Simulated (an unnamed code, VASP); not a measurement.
Given: the input of a run of the unnamed code on P.

Contents of input.yaml:

```yaml
crystal:
  lattice:
    - [1.6586556482, -5.5012310827, 0.0]
    - [1.6586556482, 5.5012310827, 0.0]
    - [0.0, 0.0, 4.5737267689]
  atoms:
    - { symbol: P, position: [0.90414313, 0.09585687, 0.58881517] }
    - { symbol: P, position: [0.09585687, 0.90414313, 0.41118483] }
    - { symbol: P, position: [0.59585687, 0.40414313, 0.08881517] }
    - { symbol: P, position: [0.40414313, 0.59585687, 0.91118483] }
hamiltonian:
  xc: { exchange: slater, correlation: vwn5 }
  pseudopotentials: { kind: paw }
kpoints:
  mp_grid: { grid: [8, 8, 6] }
scf:
  occupations: { method: fermi_dirac, width: 0.05 }
output:
  forces: true
  stress: true
  eigenvalues: true
```

Potentials or basis: unnamed-code PAW.

Run with:

```bash
$ dft run input.yaml --threads 2 --pin off --max-ram 5120MiB --backend cpu --events-out ev --progress --plain --runs-dir out
```

Task: Translate it to VASP 6.6.1. Potentials there: VASP PAW PBE potentials, release 64 (P).

Result: As run (the cutoff follows the program's own potentials):

The input INCAR:

```
SYSTEM = P
  ALGO = Normal
  EDIFF = 1E-6
  ENCUT = 500
  GGA = VW
  GGA_COMPAT = .FALSE.
  ISIF = 2
  ISMEAR = -1
  LASPH = .TRUE.
  LCHARG = .FALSE.
  LREAL = .FALSE.
  LWAVE = .FALSE.
  NBANDS = 18
  NELM = 120
  PREC = Accurate
  SIGMA = 0.05
```

Contents of KPOINTS:

```
k-points
0
G
  8 8 6
  0 0 0
```

Contents of POSCAR:

```
P
1.0
    1.6586556482     -5.5012310827      0.0000000000
    1.6586556482      5.5012310827      0.0000000000
    0.0000000000      0.0000000000      4.5737267689
P
4
Direct
    0.9041431300      0.0958568700      0.5888151700
    0.0958568700      0.9041431300      0.4111848300
    0.5958568700      0.4041431300      0.0888151700
    0.4041431300      0.5958568700      0.9111848300
```

Potentials or basis: VASP PAW PBE potentials, release 64 (P).

Command:

```bash
$ cat potpaw_PBE.64/P/POTCAR > POTCAR
$ mpirun -np 1 vasp_std > vasp.out
```

Both were run:

|  | VASP | unnamed code | unnamed code less VASP |
| --- | --- | --- | --- |
| gap on the k mesh at the Fermi level (eV) | 0.02 | 0.01 | -0.009 |
| least direct gap on the mesh (eV) | 0.02 | 0.01 | -0.009 |
| pressure (GPa) | -3.2 | -3.5 | -0.29 |
| traceless stress, the component that is largest in VASP (GPa) | -0.87 | -0.98 | -0.119 |
| rms of the force components (eV/Å) | 0.062 | 0.059 | -0.0032 |

VASP's potentials were made for PBE, not for SVWN5. Atom by atom the forces differ by 0.017 eV/Å (rms over components). The functional is the same, so the differences come from potentials, cutoffs and numerics.

Run times:

|  | unnamed code | VASP |
| --- | --- | --- |
| wall time | 5.8 s | not given |
| run on | 2 threads | 1 core |
| processor | AMD EPYC 7R43 (Zen 3) | AMD EPYC 9R45 (Zen 5) |
| launch command | `dft run input.yaml --threads 2 --pin off --max-ram 5120MiB --backend cpu --events-out ev --progress --plain --runs-dir out` | `mpirun -np 1 vasp_std > vasp.out` |

Each run was timed once on a shared host, so it is rough. A time includes anything else that the run computed. The unnamed code was a development build.
